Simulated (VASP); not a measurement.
# Zn2B3 (P4/mbm) in VASP: single point with PBE

Aim: the single point of Zn2B3 with PBE.

All numbers are computed with VASP 6.6.1; they aren't measurements. Logs are shortened: lines on timing, memory, paths and dates and some standing lists are left out, and cuts for length are marked.

**1. The cell of the first run**

It takes space group P4/mbm (No. 127, tetragonal). Conventional cell: a = 5.996 Å, b = 5.996 Å, c = 3.114 Å, α = 90.00°, β = 90.00°, γ = 90.00°. Within 2.8 Å of Zn (site symmetry m2m) lie 8 B at 2.14 to 2.53 Å. B (site symmetry m2m) has 1 B at 1.61 Å within 2.1 Å. Within 2.8 Å of B (site symmetry 4/m) lie 4 Zn at 2.14 Å.

The cell was generated, and may not be a known phase.

**2. Single point, PBE**

INCAR reads:

```
PREC = Accurate ; ENCUT = 500
EDIFF = 1E-6 ; ISMEAR = 0
SIGMA = 0.2 ; LREAL = False
LASPH = True ; NELM = 120
ALGO = Normal ; ISIF = 2
LWAVE = False ; LCHARG = True
GGA = PE ; LELF = True
LVHAR = True ; NBANDS = 44
GGA_COMPAT = False
```

KPOINTS reads:

```
Automatic mesh
0
Gamma
  3 3 5
```

POSCAR reads:

```
Zn2B3
1.0
    5.9960030817      0.0000000000      0.0000000000
    0.0000000000      5.9960030817      0.0000000000
    0.0000000000      0.0000000000      3.1140315051
Zn B
4 6
Direct
    0.7853086871      0.2853086871      0.0000000000
    0.7146913129      0.7853086871      0.0000000000
    0.2146913129      0.7146913129      0.0000000000
    0.2853086871      0.2146913129      0.0000000000
    0.5948690169      0.0948690169      0.5000000000
    0.9051309831      0.5948690169      0.5000000000
    0.4051309831      0.9051309831      0.5000000000
    0.0948690169      0.4051309831      0.5000000000
    0.5000000000      0.5000000000      0.0000000000
    0.0000000000      0.0000000000      0.0000000000
```

Potentials or basis: VASP PAW PBE potentials, release 64 (Zn, B).

Command:

```sh
$ cat potpaw_PBE.64/Zn/POTCAR potpaw_PBE.64/B/POTCAR > POTCAR
$ mpirun -np 1 vasp_std > vasp.out
```

OUTCAR:

```text
PREC = Accurate
   ENCUT = 500
   EDIFF = 1E-6
   ISMEAR = 0
   LREAL = False
   LASPH = True
   NELM = 120
   ISIF = 2
   GGA = PE

 ion  position               nearest neighbor table
   1  0.785  0.285  0.000-   9 2.14  10 2.14   5 2.24   5 2.24   8 2.53   6 2.53   6 2.53   8 2.53
                             2 3.03   4 3.03   2 3.03   4 3.03
   2  0.715  0.785  0.000-   9 2.14  10 2.14   6 2.24   6 2.24   7 2.53   5 2.53   5 2.53   7 2.53
                             1 3.03   3 3.03   1 3.03   3 3.03
   3  0.215  0.715  0.000-   9 2.14  10 2.14   7 2.24   7 2.24   8 2.53   6 2.53   6 2.53   8 2.53
                             2 3.03   4 3.03   4 3.03   2 3.03
   4  0.285  0.215  0.000-   9 2.14  10 2.14   8 2.24   8 2.24   5 2.53   5 2.53   7 2.53   7 2.53
                             1 3.03   3 3.03   3 3.03   1 3.03
   5  0.595  0.095  0.500-   7 1.61   1 2.24   1 2.24   2 2.53   4 2.53   2 2.53   4 2.53
   6  0.905  0.595  0.500-   8 1.61   2 2.24   2 2.24   1 2.53   1 2.53   3 2.53   3 2.53
   7  0.405  0.905  0.500-   5 1.61   3 2.24   3 2.24   2 2.53   2 2.53   4 2.53   4 2.53
   8  0.095  0.405  0.500-   6 1.61   4 2.24   4 2.24   3 2.53   1 2.53   3 2.53   1 2.53
   9  0.500  0.500  0.000-   1 2.14   2 2.14   3 2.14   4 2.14
  10  0.000  0.000  0.000-   1 2.14   2 2.14   3 2.14   4 2.14

  LATTYP: Found a simple tetragonal cell.
 ALAT       =     5.9960030817
 C/A-ratio  =     0.5193512182

  Lattice vectors:

 A1 = (   5.9960030817,   0.0000000000,   0.0000000000)
 A2 = (   0.0000000000,   5.9960030817,   0.0000000000)
 A3 = (   0.0000000000,   0.0000000000,   3.1140315051)

Analysis of symmetry for initial positions (statically):
=====================================================================
 Subroutine PRICEL returns:
 Original cell was already a primitive cell.

 Routine SETGRP: Setting up the symmetry group for a
 simple tetragonal supercell.

 Subroutine GETGRP returns: Found 16 space group operations
 (whereof  8 operations were pure point group operations)
 out of a pool of 16 trial point group operations.

The static configuration has the point symmetry C_4h.
 The point group associated with its full space group is D_4h.

Analysis of symmetry for dynamics (positions and initial velocities):
=====================================================================
 Subroutine PRICEL returns:
 Original cell was already a primitive cell.

 Routine SETGRP: Setting up the symmetry group for a
 simple tetragonal supercell.

 Subroutine GETGRP returns: Found 16 space group operations
 (whereof  8 operations were pure point group operations)
 out of a pool of 16 trial point group operations.

The dynamic configuration has the point symmetry C_4h.
 The point group associated with its full space group is D_4h.

 Subroutine INISYM returns: Found 16 space group operations
 (whereof  8 operations are pure point group operations),
 and found     1 'primitive' translations

----------------------------------------------------------------------------------------

                                     Primitive cell

  volume of cell :     111.9558

  direct lattice vectors                    reciprocal lattice vectors
     5.996003082  0.000000000  0.000000000     0.166777766  0.000000000  0.000000000
     0.000000000  5.996003082  0.000000000     0.000000000  0.166777766  0.000000000
     0.000000000  0.000000000  3.114031505     0.000000000  0.000000000  0.321127130

  length of vectors
     5.996003082  5.996003082  3.114031505     0.166777766  0.166777766  0.321127130

  position of ions in fractional coordinates (direct lattice)
     0.785308687  0.285308687  0.000000000
     0.714691313  0.785308687  0.000000000
     0.214691313  0.714691313  0.000000000
     0.285308687  0.214691313  0.000000000
     0.594869017  0.094869017  0.500000000
     0.905130983  0.594869017  0.500000000
     0.405130983  0.905130983  0.500000000
     0.094869017  0.405130983  0.500000000
     0.500000000  0.500000000  0.000000000
     0.000000000  0.000000000  0.000000000

  ion indices of the primitive-cell ions
   primitive index   ion index
                 1           1
                 2           2
                 3           3
                 4           4
                 5           5
                 6           6
                 7           7
                 8           8
                 9           9
                10          10

----------------------------------------------------------------------------------------

 KPOINTS: Automatic mesh

Automatic generation of k-mesh.
 Grid dimensions read from file:
 generate k-points for:    3    3    5

 Generating k-lattice:

  Cartesian coordinates                     Fractional coordinates (reciprocal lattice)
     0.055592589  0.000000000  0.000000000     0.333333333  0.000000000  0.000000000
     0.000000000  0.055592589  0.000000000     0.000000000  0.333333333  0.000000000
     0.000000000  0.000000000  0.064225426     0.000000000  0.000000000  0.200000000

  Length of vectors
     0.055592589  0.055592589  0.064225426

  Shift w.r.t. Gamma in fractional coordinates (k-lattice)
     0.000000000  0.000000000  0.000000000

 Subroutine IBZKPT returns following result:
 ===========================================

 Found      9 irreducible k-points:

 Following reciprocal coordinates:
            Coordinates               Weight
  0.000000  0.000000  0.000000      1.000000
  0.333333  0.000000  0.000000      4.000000
  0.333333  0.333333  0.000000      4.000000
  0.000000  0.000000  0.200000      2.000000
  0.333333  0.000000  0.200000      8.000000
  0.333333  0.333333  0.200000      8.000000
  0.000000  0.000000  0.400000      2.000000
  0.333333  0.000000  0.400000      8.000000
  0.333333  0.333333  0.400000      8.000000
   k-points           NKPTS =      9   k-points in BZ     NKDIM =      9   number of bands    NBANDS=     44
   number of dos      NEDOS =    301   number of ions     NIONS =     10
   total plane-waves  NPLWV =  55296
   dimension x,y,z NGX =    48 NGY =   48 NGZ =   24
   dimension x,y,z NGXF=    96 NGYF=   96 NGZF=   48
   ions per type =               4   6
   NGX,Y,Z   is equivalent  to a cutoff of  13.31, 13.31, 12.81 a.u.
   NGXF,Y,Z  is equivalent  to a cutoff of  26.62, 26.62, 25.63 a.u.
 SYSTEM =  unknown system
   PREC   = accura    normal or accurate (medium, high low for compatibility)
   ISTART =      0    job   : 0-new  1-cont  2-samecut
   ICHARG =      2    charge: 1-file 2-atom 10-const
   ISPIN  =      1    spin polarized calculation?
   LNONCOLLINEAR =      F non collinear calculations
   LSORBIT =      F    spin-orbit coupling
   LASPH  =      T    aspherical Exc in radial PAW
   ENCUT  =  500.0 eV  36.75 Ry    6.06 a.u.  10.93 10.93  5.68*2*pi/ulx,y,z
   NELM   =    120;   NELMIN=  2; NELMDL= -5     # of ELM steps
   EDIFF  = 0.1E-05   stopping-criterion for ELM
   LREAL  =      F    real-space projection
   EDIFFG = 0.1E-04   stopping-criterion for IOM
   NSW    =      0    number of steps for IOM
   IBRION =     -1    ionic relax: 0-MD 1-quasi-New 2-CG
   NFREE  =      0    steps in history (QN), initial steepest desc. (CG)
   ISIF   =      2    stress and relaxation
   ISYM   =      2    0-nonsym 1-usesym 2-fastsym
   POTIM  = 0.5000    time-step for ionic-motion
   TEBEG  =    0.0;   TEEND  =   0.0 temperature during run
   PSTRESS=    0.0 pullay stress
   NELECT =      66.0000    total number of electrons
   NUPDOWN=      -1.0000    fix difference up-down
   EMIN   =  10.00;   EMAX   =-10.00  energy-range for DOS
   EFERMI =   0.00;   METHOD = LEGACY
   ISMEAR =     0;   SIGMA  =   0.20  broadening in eV -4-tet -1-fermi 0-gaus
   EFERMI_NEDOS =   21; number of points for ismear=-14 and -15
   IALGO  =     38    algorithm
   IMIX   =      4    mixing-type and parameters
     AMIX     =   0.40;   BMIX     =  1.00
     AMIX_MAG =   1.60;   BMIX_MAG =  1.00
  volume/ion in A,a.u.               =      11.20        75.55
  Fermi-wavevector in a.u.,A,eV,Ry     =   1.372695  2.594017 25.637326  1.884290
  Thomas-Fermi vector in A             =   2.498278
   LORBIT       =      0    0 simple, 1 ext, 2 COOP (PROOUT), +10 PAW based schemes
   GGA     = PE    functional components
   LHFCALC =     F    Hartree Fock is set to
   AEXX    =    0.0000 exact exchange contribution
   IVDW    =     0    specifies the selected vdW correction
   LEPSILON=     F    determine dielectric tensor
   LRPA    =     F    only Hartree local field effects (RPA)
 non-spin polarized calculation
 Gauss-broadening in eV      SIGMA  =   0.20
  energy-cutoff  :      500.00
  volume of cell :      111.96
 maximum number of plane-waves:      2875
 NGX is ok and might be reduce to    48

 number of electron      65.9999904 magnetization

 Free energy of the ion-electron system (eV)
  ---------------------------------------------------
  ext. energy  EPLUGINS =         0.00000000
  ---------------------------------------------------
  free energy    TOTEN  =       -32.58385534 eV

  energy without entropy =      -32.51095320  energy(sigma->0) =      -32.54740427

 E-fermi :   3.9193     XC(G=0): -11.4116

 val. band max:        3.8923039238   @ k =   0.3333   0.0000   0.4000
 cond. band min:       3.9820966783   @ k =   0.3333   0.3333   0.0000
 fundamental gap:      0.0897927546
 Fermi energy:         3.9192655246

 k-point     1 :       0.0000    0.0000    0.0000
  band No.  band energies     occupation
      1      -8.5089      2.00000
      2      -6.0918      2.00000
      3      -5.2264      2.00000
      4      -4.9381      2.00000
      5      -4.9381      2.00000
      6      -4.4814      2.00000
[... 36 lines left out ...]
     43       8.4041      0.00000
     44      10.1624      0.00000

 k-point     2 :       0.3333    0.0000    0.0000
  band No.  band energies     occupation
      1      -8.1149      2.00000
      2      -7.0272      2.00000
      3      -5.2372      2.00000
      4      -5.1923      2.00000
      5      -4.5396      2.00000
      6      -4.1114      2.00000
[... 36 lines left out ...]
     43       9.3093      0.00000
     44       9.8225      0.00000

 k-point     3 :       0.3333    0.3333    0.0000
  band No.  band energies     occupation
      1      -7.7470      2.00000
      2      -6.9929      2.00000
      3      -6.0448      2.00000
      4      -5.5940      2.00000
      5      -4.2636      2.00000
      6      -4.2042      2.00000
[... 36 lines left out ...]
     43       9.4608      0.00000
     44       9.7146      0.00000

 k-point     4 :       0.0000    0.0000    0.2000
  band No.  band energies     occupation
      1      -7.9814      2.00000
      2      -5.8945      2.00000
      3      -5.1140      2.00000
      4      -4.6069      2.00000
      5      -4.6069      2.00000
      6      -4.3288      2.00000
[... 36 lines left out ...]
     43       9.0363      0.00000
     44      11.7653      0.00000

 k-point     5 :       0.3333    0.0000    0.2000
  band No.  band energies     occupation
      1      -7.6002      2.00000
      2      -6.5910      2.00000
      3      -5.1060      2.00000
      4      -5.0310      2.00000
      5      -4.3292      2.00000
      6      -4.1621      2.00000
[... 36 lines left out ...]
     43       9.0068      0.00000
     44       9.7044      0.00000

 k-point     6 :       0.3333    0.3333    0.2000
  band No.  band energies     occupation
      1      -7.2488      2.00000
      2      -6.5677      2.00000
      3      -5.6214      2.00000
      4      -5.3325      2.00000
      5      -4.2308      2.00000
      6      -4.1680      2.00000
[... 36 lines left out ...]
     43       9.3078      0.00000
     44       9.9384      0.00000

 k-point     7 :       0.0000    0.0000    0.4000
  band No.  band energies     occupation
      1      -6.5215      2.00000
      2      -5.6238      2.00000
      3      -5.0471      2.00000
      4      -4.2786      2.00000
      5      -4.2786      2.00000
      6      -4.1857      2.00000
[... 36 lines left out ...]
     43       9.8172      0.00000
     44      10.8895      0.00000

 k-point     8 :       0.3333    0.0000    0.4000
  band No.  band energies     occupation
      1      -6.2043      2.00000
      2      -5.6927      2.00000
      3      -5.0415      2.00000
      4      -4.7484      2.00000
      5      -4.2732      2.00000
      6      -4.1768      2.00000
[... 36 lines left out ...]
     43       9.1156      0.00000
     44       9.7187      0.00000

 k-point     9 :       0.3333    0.3333    0.4000
  band No.  band energies     occupation
      1      -5.9466      2.00000
      2      -5.6661      2.00000
      3      -5.0174      2.00000
      4      -4.8015      2.00000
      5      -4.2758      2.00000
      6      -4.1876      2.00000
[... 36 lines left out ...]
     43       8.1825      0.00000
     44       8.8681      0.00000

------------------------ aborting loop because EDIFF is reached ----------------------------------------

  FORCE on cell =-STRESS in cart. coord.  units (eV):
  Direction    XX          YY          ZZ          XY          YZ          ZX
  --------------------------------------------------------------------------------------
  -------------------------------------------------------------------------------------
  Total        0.4635715      0.4635715      0.1641719      0.0000000      0.0000000      0.0000000
  in kB        6.6340788      6.6340788      2.3494313      0.0000000      0.0000000      0.0000000
  external PRESSURE =       5.2058629 kB  Pullay stress =       0.0000000 kB

 VOLUME and BASIS-vectors are now :
 -----------------------------------------------------------------------------
  energy-cutoff  :      500.00
  volume of cell :      111.96
      direct lattice vectors                 reciprocal lattice vectors
     5.996003082  0.000000000  0.000000000     0.166777766  0.000000000  0.000000000
     0.000000000  5.996003082  0.000000000     0.000000000  0.166777766  0.000000000
     0.000000000  0.000000000  3.114031505     0.000000000  0.000000000  0.321127130

 POSITION                                       TOTAL-FORCE (eV/Angst)
 -----------------------------------------------------------------------------------
      4.70871      1.71071      0.00000         0.004713      0.004713     -0.000000
      4.28529      4.70871      0.00000        -0.004713      0.004713      0.000000
      1.28729      4.28529      0.00000        -0.004713     -0.004713     -0.000000
      1.71071      1.28729      0.00000         0.004713     -0.004713     -0.000000
      3.56684      0.56883      1.55702         0.010406      0.010406     -0.000000
      5.42717      3.56684      1.55702        -0.010406      0.010406      0.000000
      2.42917      5.42717      1.55702        -0.010406     -0.010406     -0.000000
      0.56883      2.42917      1.55702         0.010406     -0.010406     -0.000000
      2.99800      2.99800      0.00000         0.000000      0.000000     -0.000000
      0.00000      0.00000      0.00000         0.000000      0.000000     -0.000000
 -----------------------------------------------------------------------------------
    total drift:                                0.000000      0.000000      0.000000

  FREE ENERGIE OF THE ION-ELECTRON SYSTEM (eV)
  ---------------------------------------------------
  free  energy   TOTEN  =       -32.5838553402 eV

  energy  without entropy=      -32.5109531955  energy(sigma->0) =      -32.54740427
```

Run time: 55 s. Hardware: 1 thread of Intel Xeon 8481C, shared host; peak memory 0.22 GiB.

Results:

- Free energy: -32.5839 eV
- Pressure: 0.5 GPa
- Largest force: 0.015 eV/Å
- Band gap on the k mesh: zero (bands 33 and 34 overlap by 2.35 eV)

Forces on the atoms (eV/Å):
```
Zn   0.005  0.005  0.000
Zn  -0.005  0.005  0.000
Zn  -0.005 -0.005  0.000
Zn   0.005 -0.005  0.000
B    0.010  0.010  0.000
B   -0.010  0.010  0.000
B   -0.010 -0.010  0.000
B    0.010 -0.010  0.000
B    0.000  0.000  0.000
B    0.000  0.000  0.000
```

Levels at points of the mesh, in eV from the Fermi level:
```
           k point  band 28  band 29  band 30  band 31  band 32  band 33  band 34  band 35  band 36  band 37
(0.00, 0.00, 0.00)    -4.76    -3.50    -0.62     0.37     0.90     0.90     1.67     3.05     3.05     3.20
```

Caveat: the k points lie up to 0.40 Å⁻¹ apart, too coarse for converged energies and pressures of a metal.

The gap in the log of VASP goes by the Fermi energy; the results here count the filled bands.